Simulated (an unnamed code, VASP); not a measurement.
**Two plane-wave programs on SnO**

```
CELL_PARAMETERS angstrom
2.24803 -2.49990 0.00000
2.24803 2.49990 0.00000
0.00000 0.00000 11.77920
ATOMIC_POSITIONS crystal
Sn 0.06184 0.93816 0.99732
Sn 0.93816 0.06184 0.49732
Sn 0.43807 0.56193 0.23191
Sn 0.56193 0.43807 0.73191
O 0.47779 0.52221 0.05180
O 0.52221 0.47779 0.55180
O 0.02212 0.97788 0.17743
O 0.97788 0.02212 0.67743
```

Alike in both runs: functional LDA; k mesh 12 × 12 × 4; occupations gaussian, width 0.02 eV; no spin polarisation.

The unnamed code relaxed the structure, and its values are those at the end. VASP's run is a single point on that final structure, the one shown.

```csv
,VASP,unnamed code
version,VASP 6.6.1,unnamed code
potentials or method,"VASP PAW LDA potentials, release 64 (Sn_d, O), cutoff 600 eV","scalar-relativistic, plane waves, PAW"
valence electrons in the cell,80,80
```

The unnamed code gave:

| Item | Value |
| --- | --- |
| gap on the k mesh at the Fermi level (eV) | 1.26 |
| least direct gap on the mesh (eV) | 1.66 |
| pressure (GPa) | 0.0 |
| rms of the force components (eV/Å) | 0.000 |

Q: Which values does VASP return?

A: gap on the k mesh at the Fermi level (eV): 1.23; least direct gap on the mesh (eV): 1.64; pressure (GPa): 0.4; rms of the force components (eV/Å): 0.058.

LDA's correlation is that of Perdew and Zunger in VASP and of Perdew and Wang (1992) in the unnamed code.

How long it took:

|  | unnamed code | VASP |
| --- | --- | --- |
| wall time | 108 s | not given |
| run on | 4 threads | 1 core |
| processor | Intel Xeon 6975P-C (Granite Rapids) | Intel Xeon 8259CL |
| launch command | `dft run input.yaml --threads 4 --pin off --max-ram 12288MiB --backend cpu --events-out ev --progress --plain --runs-dir out` | `mpirun -np 1 vasp_std > vasp.out` |

Each run was timed once on a host shared with other jobs, which can slow it. The unnamed code's time covers its whole relaxation, of 11 steps. The unnamed code was a development build. These times show the scale of the cost.
